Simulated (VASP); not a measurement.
Set up this calculation in VASP 6.6.1, as the native input.

```yaml
Task: single point
Functional: PBE
Potentials_or_basis: VASP PAW PBE potentials, release 64 (Zr_sv)
Cutoff: 520 eV
k_mesh: 18 × 18 × 10
Occupations: gaussian, width 0.15 eV
Spin: no spin polarisation
Dipole_correction: no
Further_INCAR_settings: ALGO = Fast; EDIFF = 1e-06; NBANDS = 19
```

The structure of Zr lies in POSCAR:

```
Zr
1.0
    3.2319982225      0.0000000000      0.0000000000
   -1.6159991112      2.7989925657      0.0000000000
    0.0000000000      0.0000000000      5.1470000000
Zr
2
Direct
    0.2012803773      0.7738480875      0.2500000000
    0.6666666667      0.3333333333      0.7500000000
```

This cell differs from its parent crystal: atom 1 (Zr) moved by (-0.600, +0.300) A along x and y.

One way to write it, as run:

INCAR

```
SYSTEM = Zr
PREC     = Accurate       ! precision mode
ENCUT    = 520            ! plane-wave cutoff, eV
EDIFF    = 1E-6           ! SCF threshold, eV
ISMEAR   = 0              ! smearing method
SIGMA    = 0.15           ! smearing width, eV
LREAL    = .FALSE.        ! projectors in reciprocal space
LASPH    = .TRUE.         ! aspherical terms in the spheres
NELM     = 100            ! most SCF steps
ALGO     = Fast           ! electronic algorithm
ISIF     = 2              ! what is computed and relaxed
LWAVE    = .FALSE.        ! write WAVECAR
LCHARG   = .FALSE.        ! write CHGCAR
GGA      = PE             ! functional
NBANDS   = 19             ! bands
```

KPOINTS

```
Automatic mesh
0
G
  18 18 10
  0 0 0
```

Potentials or basis: VASP PAW PBE potentials, release 64 (Zr_sv).

Command:

```console
$ cat potpaw_PBE.64/Zr_sv/POTCAR > POTCAR
$ mpirun -np 1 vasp_std > vasp.out
```

Results of the run:

```
Pressure               : -0.8 GPa
Largest force          : 0.193 eV/Å
Band gap on the k mesh : zero (bands 12 and 13 overlap by 1.32 eV)
```

Caveat: the cell differs from its parent crystal (atom 1 (Zr) moved by (-0.600, +0.300) A along x and y).

It took 13 min on 1 thread of Intel(R) Xeon(R) Platinum 8259CL CPU @ 2.50GHz (Skylake/Cascade Lake), on a shared host, peak memory 0.73 GiB.
